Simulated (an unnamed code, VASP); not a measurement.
**Hf3Si2N in VASP and in the unnamed code**

```
Hf Si N
1.0
     3.54376    0.00000    0.00000
     0.00000    4.67390    0.00000
     0.00000    0.00000    6.69396
Hf Si N
3 2 1
Direct
  0.00000 0.26188 0.50000
  0.00000 0.73812 0.50000
  0.50000 0.00000 0.50000
  0.00000 0.00000 0.17196
  0.00000 0.00000 0.82804
  0.50000 0.50000 0.00000
```

Alike in both runs: task relaxation of cell and atoms; functional PBE; k mesh 6 × 4 × 4; occupations gaussian, width 0.1 eV; no spin polarisation.

|  | VASP | unnamed code |
| --- | --- | --- |
| version | VASP 6.6.1 | unnamed code |
| potentials or method | VASP PAW PBE potentials, release 64 (Hf_pv, Si, N) | scalar-relativistic, plane waves, PAW |
| plane-wave cutoff (eV) | 600 | 420 |
| valence electrons in the cell | 43 | 91 |

The unnamed code gave:

```
gap on the k mesh at the Fermi level, each at its own relaxed structure (eV)  : none
relaxed volume (Å³/atom)                                                      : 24.62
relaxed length of the cell vector where the two differ most in proportion (Å) : 2.947
```

Which values does VASP return?

gap on the k mesh at the Fermi level, each at its own relaxed structure (eV): none; relaxed volume (Å³/atom): 25.37; relaxed length of the cell vector where the two differ most in proportion (Å): 4.095.

A gap of «none» marks a metal or a gap that the smearing closes. One of these differences is far larger than is usual between the two programs; its cause wasn't traced. VASP's potentials hold 43 valence electrons a cell and the unnamed code's 91, so a difference there can come from the potentials and not from the codes.

Neither program's run includes spin-orbit coupling. Noted on VASP's run: the volume moved by over 15 %.

Cost of the runs:

- unnamed code: 16 min of wall time on 1 thread of an Intel Xeon at 2.5 GHz (Skylake/Cascade Lake), started by `dft run input.yaml --threads 1 --pin off --max-ram 2560MiB --backend cpu --events-out ev --progress --plain --runs-dir out`.

Each run was timed once on a shared host, so it is rough. The unnamed code's time covers its whole relaxation, of 28 steps. The unnamed code was a development build.
